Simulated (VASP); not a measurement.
Set up this calculation in VASP 6.6.1, as the native input.

```yaml
Task: single point
Functional: LDA
Potentials_or_basis: VASP PAW LDA potentials, release 64 (S)
Cutoff: 500 eV
k_mesh: 8 × 8 × 1
Occupations: fermi-dirac, width 0.1 eV
Spin: no spin polarisation
Dipole_correction: no
Further_INCAR_settings: ALGO = Normal; EDIFF = 1e-06; NBANDS = 20
```

The structure of S lies in POSCAR:

```
S
1.0
    3.1845414600      0.0000000000      0.0000000000
   -1.5922707300      2.7578938000      0.0000000000
    0.0000000000      0.0000000000     21.6705347200
S
4
Direct
    0.3333333333      0.6666666667      0.2203746100
    0.6666666667      0.3333333333      0.9227490000
    0.3333333333      0.6666666667      0.0772510000
    0.6666666667      0.3333333333      0.7796253900
```

The input as run:

INCAR

```
SYSTEM = S
PREC = Accurate
ENCUT = 500
EDIFF = 1E-6
ISMEAR = -1
SIGMA = 0.1
LREAL = .False.
LASPH = .True.
NELM = 120
ALGO = Normal
ISIF = 2
LWAVE = .False.
LCHARG = .False.
GGA = CA
NBANDS = 20
GGA_COMPAT = .False.
```

KPOINTS

```
Automatic mesh
0
Gamma
  8 8 1
  0 0 0
```

Potentials or basis: VASP PAW LDA potentials, release 64 (S).

Run with:

```console
$ cat potpaw_LDA.64/S/POTCAR > POTCAR
$ mpirun -np 1 vasp_std > vasp.out
```

It gave:

* Largest force: 1.071 eV/Å
* Band gap on the k mesh: zero (bands 12 and 13 overlap by 2.71 eV)

Caveat: there is no dipole correction, which matters where the two faces differ.

Run time: 23 s on 1 thread of Intel Xeon 8481C, on a shared host, peak memory 0.22 GiB.
